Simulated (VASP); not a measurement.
# RbGe2Sb3 (P6/mmm) in VASP: single point with PBE

Aim: the single point of RbGe2Sb3 with PBE.

All numbers are computed with VASP 6.6.1; they aren't measurements. Logs are shortened: lines on timing, memory, paths and dates and some standing lists are left out, and cuts for length are marked.

## (1) The cell of the first run

The structure is hexagonal, space group P6/mmm (No. 191). Conventional cell: a = 6.682 Å, b = 6.682 Å, c = 4.068 Å, α = 90.00°, β = 90.00°, γ = 120.00°. Within 5.1 Å of Rb (site symmetry 6/mmm) lie 6 Ge at 3.86 Å and 12 Sb at 3.91 Å and 2 Rb at 4.07 Å. Within 3.7 Å of Ge (site symmetry -6m2) lie 6 Sb at 2.80 Å. Within 3.7 Å of Sb (site symmetry mmm) lie 4 Ge at 2.80 Å and 4 Sb at 3.34 Å.

## (2) Single point, PBE

INCAR reads:

```
SYSTEM = RbGe2Sb3
ALGO = Normal
EDIFF = 1E-6
ENCUT = 500
GGA = PE
GGA_COMPAT = .False.
ISIF = 2
ISMEAR = 0
LASPH = .True.
LCHARG = .False.
LREAL = .False.
LWAVE = .False.
NBANDS = 35
NELM = 120
PREC = Accurate
SIGMA = 0.1
```

KPOINTS reads:

```
k-points
0
Gamma
  3 3 4
  0 0 0
```

POSCAR reads:

```
RbGe2Sb3
1.0
    6.6815215544      0.0000000000      0.0000000000
   -3.3407607772      5.7863674020      0.0000000000
    0.0000000000      0.0000000000      4.0684979535
Rb Ge Sb
1 2 3
Direct
    0.0000000000      0.0000000000      0.0000000000
    0.3333333333      0.6666666667      0.0000000000
    0.6666666667      0.3333333333      0.0000000000
    0.5000000000      0.0000000000      0.5000000000
    0.5000000000      0.5000000000      0.5000000000
    0.0000000000      0.5000000000      0.5000000000
```

Potentials or basis: VASP PAW PBE potentials, release 64 (Rb_sv, Ge_d, Sb).

On the command line:

```sh
$ cat potpaw_PBE.64/Rb_sv/POTCAR potpaw_PBE.64/Ge_d/POTCAR potpaw_PBE.64/Sb/POTCAR > POTCAR
$ mpirun -np 1 vasp_std > vasp.out
```

OUTCAR:

```text
SYSTEM = RbGe2Sb3
   EDIFF = 1E-6
   ENCUT = 500
   GGA = PE
   ISIF = 2
   ISMEAR = 0
   LASPH = .True.
   LREAL = .False.
   NELM = 120
   PREC = Accurate

 ion  position               nearest neighbor table
   1  0.000  0.000  0.000-   2 3.86   3 3.86   2 3.86   3 3.86   3 3.86   2 3.86   5 3.91   6 3.91
                             5 3.91   6 3.91   6 3.91   6 3.91   5 3.91   5 3.91   4 3.91   4 3.91
   2  0.333  0.667  0.000-   4 2.80   4 2.80   6 2.80   6 2.80   5 2.80   5 2.80   1 3.86   1 3.86
                             1 3.86
   3  0.667  0.333  0.000-   4 2.80   4 2.80   6 2.80   6 2.80   5 2.80   5 2.80   1 3.86   1 3.86
                             1 3.86
   4  0.500  0.000  0.500-   2 2.80   3 2.80   2 2.80   3 2.80   5 3.34   6 3.34   5 3.34   6 3.34
                             1 3.91   1 3.91   1 3.91   1 3.91
   5  0.500  0.500  0.500-   2 2.80   3 2.80   2 2.80   3 2.80   4 3.34   4 3.34   6 3.34   6 3.34
                             1 3.91   1 3.91   1 3.91   1 3.91
   6  0.000  0.500  0.500-   2 2.80   3 2.80   2 2.80   3 2.80   4 3.34   4 3.34   5 3.34   5 3.34
                             1 3.91   1 3.91   1 3.91   1 3.91

  LATTYP: Found a hexagonal cell.
 ALAT       =     6.6815215544
 C/A-ratio  =     0.6089178820

  Lattice vectors:

 A1 = (   6.6815215544,   0.0000000000,   0.0000000000)
 A2 = (  -3.3407607772,   5.7863674020,   0.0000000000)
 A3 = (   0.0000000000,   0.0000000000,   4.0684979535)

Analysis of symmetry for initial positions (statically):
=====================================================================
 Subroutine PRICEL returns:
 Original cell was already a primitive cell.

 Routine SETGRP: Setting up the symmetry group for a
 hexagonal supercell.

 Subroutine GETGRP returns: Found 24 space group operations
 (whereof 24 operations were pure point group operations)
 out of a pool of 24 trial point group operations.

The static configuration has the point symmetry D_6h.

Analysis of symmetry for dynamics (positions and initial velocities):
=====================================================================
 Subroutine PRICEL returns:
 Original cell was already a primitive cell.

 Routine SETGRP: Setting up the symmetry group for a
 hexagonal supercell.

 Subroutine GETGRP returns: Found 24 space group operations
 (whereof 24 operations were pure point group operations)
 out of a pool of 24 trial point group operations.

The dynamic configuration has the point symmetry D_6h.

 Subroutine INISYM returns: Found 24 space group operations
 (whereof 24 operations are pure point group operations),
 and found     1 'primitive' translations
[... 91 lines left out ...]
   IBRION =     -1    ionic relax: 0-MD 1-quasi-New 2-CG
   NFREE  =      0    steps in history (QN), initial steepest desc. (CG)
   ISIF   =      2    stress and relaxation
   ISYM   =      2    0-nonsym 1-usesym 2-fastsym
   POTIM  = 0.5000    time-step for ionic-motion
   TEBEG  =    0.0;   TEEND  =   0.0 temperature during run
   PSTRESS=    0.0 pullay stress
   NELECT =      52.0000    total number of electrons
   NUPDOWN=      -1.0000    fix difference up-down
   EMIN   =  10.00;   EMAX   =-10.00  energy-range for DOS
   EFERMI =   0.00;   METHOD = LEGACY
   ISMEAR =     0;   SIGMA  =   0.10  broadening in eV -4-tet -1-fermi 0-gaus
   EFERMI_NEDOS =   21; number of points for ismear=-14 and -15
   IALGO  =     38    algorithm
   IMIX   =      4    mixing-type and parameters
     AMIX     =   0.40;   BMIX     =  1.00
     AMIX_MAG =   1.60;   BMIX_MAG =  1.00
  volume/ion in A,a.u.               =      26.22       176.91
  Fermi-wavevector in a.u.,A,eV,Ry     =   1.131977  2.139126 17.434111  1.281371
  Thomas-Fermi vector in A             =   2.268677
   LORBIT       =      0    0 simple, 1 ext, 2 COOP (PROOUT), +10 PAW based schemes
   GGA     = PE    functional components
   LHFCALC =     F    Hartree Fock is set to
   AEXX    =    0.0000 exact exchange contribution
   IVDW    =     0    specifies the selected vdW correction
   LEPSILON=     F    determine dielectric tensor
   LRPA    =     F    only Hartree local field effects (RPA)
 non-spin polarized calculation
 Gauss-broadening in eV      SIGMA  =   0.10
  energy-cutoff  :      500.00
  volume of cell :      157.30
 maximum number of plane-waves:      4011
 NGX is ok and might be reduce to    50

 number of electron      51.9999975 magnetization

 Free energy of the ion-electron system (eV)
  ---------------------------------------------------
  ext. energy  EPLUGINS =         0.00000000
  ---------------------------------------------------
  free energy    TOTEN  =       -21.46851997 eV

  energy without entropy =      -21.45203907  energy(sigma->0) =      -21.46027952

 E-fermi :   6.3264     XC(G=0):  -9.7859

 val. band max:        6.3233774091   @ k =   0.3333  -0.0000   0.5000
 cond. band min:       6.4181721900   @ k =   0.3333   0.3333   0.5000
 fundamental gap:      0.0947947809
 Fermi energy:         6.3264208364

 k-point     1 :       0.0000    0.0000    0.0000
  band No.  band energies     occupation
      1     -21.1191      2.00000
      2     -18.3190      2.00000
      3     -18.3190      2.00000
      4     -18.3168      2.00000
      5     -18.3144      2.00000
      6     -18.3137      2.00000
[... 331 lines left out ...]
     34      10.4042      0.00000
     35      13.0985      0.00000

------------------------ aborting loop because EDIFF is reached ----------------------------------------

  FORCE on cell =-STRESS in cart. coord.  units (eV):
  Direction    XX          YY          ZZ          XY          YZ          ZX
  --------------------------------------------------------------------------------------
  -------------------------------------------------------------------------------------
  Total        9.1526539      9.1526539      6.9992658      0.0000000      0.0000000      0.0000000
  in kB       93.2270928     93.2270928     71.2931147      0.0000000      0.0000000      0.0000000
  external PRESSURE =      85.9157668 kB  Pullay stress =       0.0000000 kB

 VOLUME and BASIS-vectors are now :
 -----------------------------------------------------------------------------
  energy-cutoff  :      500.00
  volume of cell :      157.30
      direct lattice vectors                 reciprocal lattice vectors
     6.681521554  0.000000000  0.000000000     0.149666508  0.086409999  0.000000000
    -3.340760777  5.786367402  0.000000000     0.000000000  0.172819998  0.000000000
     0.000000000  0.000000000  4.068497953     0.000000000  0.000000000  0.245790956

 POSITION                                       TOTAL-FORCE (eV/Angst)
 -----------------------------------------------------------------------------------
      0.00000      0.00000      0.00000        -0.000000      0.000000     -0.000000
     -0.00000      3.85758      0.00000        -0.000000      0.000000     -0.000000
      3.34076      1.92879      0.00000         0.000000     -0.000000      0.000000
      3.34076      0.00000      2.03425        -0.000000      0.000000     -0.000000
      1.67038      2.89318      2.03425        -0.000000      0.000000     -0.000000
     -1.67038      2.89318      2.03425        -0.000000      0.000000     -0.000000
 -----------------------------------------------------------------------------------
    total drift:                                0.000000     -0.000000     -0.000000

  FREE ENERGIE OF THE ION-ELECTRON SYSTEM (eV)
  ---------------------------------------------------
  free  energy   TOTEN  =       -21.4685199749 eV

  energy  without entropy=      -21.4520390728  energy(sigma->0) =      -21.46027952
```

OSZICAR:

```text
N       E                     dE             d eps       ncg     rms          rms(c)
DAV:   1     0.502933855208E+03    0.50293E+03   -0.22438E+04   780   0.240E+03
DAV:   2     0.540045090343E+02   -0.44893E+03   -0.43106E+03   670   0.676E+02
DAV:   3    -0.173467884703E+02   -0.71351E+02   -0.70182E+02   742   0.160E+02
DAV:   4    -0.214572668813E+02   -0.41105E+01   -0.40901E+01   764   0.452E+01
DAV:   5    -0.216010397793E+02   -0.14377E+00   -0.14369E+00  1028   0.801E+00    0.562E+00
DAV:   6    -0.215087312042E+02    0.92309E-01   -0.98798E-02   822   0.159E+00    0.336E+00
DAV:   7    -0.214675033584E+02    0.41228E-01   -0.12698E-01   865   0.188E+00    0.376E-01
DAV:   8    -0.214686198761E+02   -0.11165E-02   -0.30075E-02   822   0.702E-01    0.156E-01
DAV:   9    -0.214685077086E+02    0.11217E-03   -0.17612E-03   956   0.259E-01    0.774E-02
DAV:  10    -0.214685241956E+02   -0.16487E-04   -0.35146E-04   800   0.828E-02    0.189E-02
DAV:  11    -0.214685223273E+02    0.18684E-05   -0.16311E-05   857   0.246E-02    0.140E-02
DAV:  12    -0.214685200120E+02    0.23152E-05   -0.15137E-05   856   0.173E-02    0.305E-03
DAV:  13    -0.214685199749E+02    0.37136E-07   -0.24732E-06   649   0.767E-03
   1 F= -.21468520E+02 E0= -.21460280E+02  d E =-.164809E-01
```

It took 62 s on 1 thread of Intel Xeon (Emerald Rapids), shared host; peak memory 0.27 GiB.

Results:

- Free energy: -21.4685 eV
- Pressure: 8.6 GPa
- Band gap on the k mesh: zero (bands 26 and 27 overlap by 0.82 eV)

Levels at points of the mesh, in eV from the Fermi level:
| k point | band 22 | band 23 | band 24 | band 25 | band 26 | band 27 | band 28 | band 29 | band 30 | band 31 |
| --- | --- | --- | --- | --- | --- | --- | --- | --- | --- | --- |
| (0.00, 0.00, 0.00) | -3.75 | -0.28 | -0.19 | 0.33 | 0.33 | 1.01 | 1.01 | 1.18 | 1.56 | 1.56 |
| (0.00, 0.00, 0.50) | -4.67 | -3.09 | -3.09 | -0.27 | -0.27 | 1.96 | 2.26 | 2.61 | 2.69 | 2.69 |

Caveat: the k points lie up to 0.39 Å⁻¹ apart, too coarse for converged energies and pressures of a metal; spin-orbit coupling is left out, which moves the levels of the heavy elements.

The gap in the log of VASP goes by the Fermi energy; the results here count the filled bands.